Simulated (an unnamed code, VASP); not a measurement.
**La in VASP and in the unnamed code**

Contents of POSCAR:

```
La
1.0
    3.7843911967      0.0000000000      0.0000000000
   -1.8921955984      3.2773789142      0.0000000000
    0.0000000000      0.0000000000     12.0375184073
La
4
Direct
    0.0000000000      0.0000000000      0.0000000000
    0.0000000000      0.0000000000      0.5000000000
    0.3333333333      0.6666666667      0.2500000000
    0.6666666667      0.3333333333      0.7500000000
```

The input INCAR.step1:

```
ALGO = Normal
EDIFF = 1E-4
ENCUT = 520
GGA = PE
ISMEAR = 0
LASPH = True
LCHARG = False
LREAL = False
LWAVE = True
NBANDS = 30
NELM = 100
PREC = Accurate
SIGMA = 0.05
```

File INCAR.step2:

```
ALGO = Normal
EDIFF = 1E-7
ENCUT = 520
ISIF = 2
ISMEAR = 0
ISTART = 1
LASPH = True
LCHARG = True
LELF = True
LMIXTAU = True
LREAL = False
LVHAR = True
LWAVE = False
METAGGA = R2SCAN
NBANDS = 30
NELM = 100
PREC = Accurate
SIGMA = 0.05
```

KPOINTS

```
k-points
0
Gamma
  14 14 4
```

Input for the unnamed code:

```yaml
crystal:
  lattice:
    - [3.7843911967, 0.0, 0.0]
    - [-1.8921955984, 3.2773789142, 0.0]
    - [0.0, 0.0, 12.0375184073]
  atoms:
    - { symbol: La, position: [0.0, 0.0, 0.0] }
    - { symbol: La, position: [0.0, 0.0, 0.5] }
    - { symbol: La, position: [0.3333333333, 0.6666666667, 0.25] }
    - { symbol: La, position: [0.6666666667, 0.3333333333, 0.75] }
basis:
  ecutwfc: 600
  ecutrho_ratio: 5
kpoints:
  mp_grid: { grid: [14, 14, 4] }
  band_path:
    path:
      - [[0.0, 0.0, 0.0], [0.5, 0.0, 0.0], [0.33333333, 0.33333333, 0.0], [0.0, 0.0, 0.0], [0.0, 0.0, 0.5], [0.5, 0.0, 0.5], [0.33333333, 0.33333333, 0.5], [0.0, 0.0, 0.5]]
      - [[0.5, 0.0, 0.5], [0.5, 0.0, 0.0]]
      - [[0.33333333, 0.33333333, 0.5], [0.33333333, 0.33333333, 0.0]]
    npoints: 14
hamiltonian:
  xc: r2scan
scf:
  occupations: { method: gaussian, width: 0.05 }
output:
  forces: true
  stress: true
  eigenvalues: true
  populations: true
  hubbard: { sites: [{ species: La, l: f }] }
  dos: { projected: true, de: 0.02, nscf_kmesh: { grid: [21, 21, 6] } }
  bader: true
```

Alike in both runs: task single point; functional r2SCAN; k mesh 14 × 14 × 4; occupations gaussian, width 0.05 eV; no spin polarisation.

|  | VASP | unnamed code |
| --- | --- | --- |
| version | VASP 6.6.1 | unnamed code |
| potentials or method | VASP PAW PBE potentials, release 64 (La) | scalar-relativistic, plane waves, PAW |
| plane-wave cutoff (eV) | 520 | 600 |
| valence electrons in the cell | 44 | 44 |

The unnamed code gave:

```
pressure (GPa)                                                : 0.0
traceless stress, the component that is largest in VASP (GPa) : -0.07
```

Q: Estimate VASP's values.

A: Pressure (GPa): 0.1; traceless stress, the component that is largest in VASP (GPa): -0.06.

VASP's potentials were made for PBE, not for r2SCAN.

Neither program's run includes spin-orbit coupling.
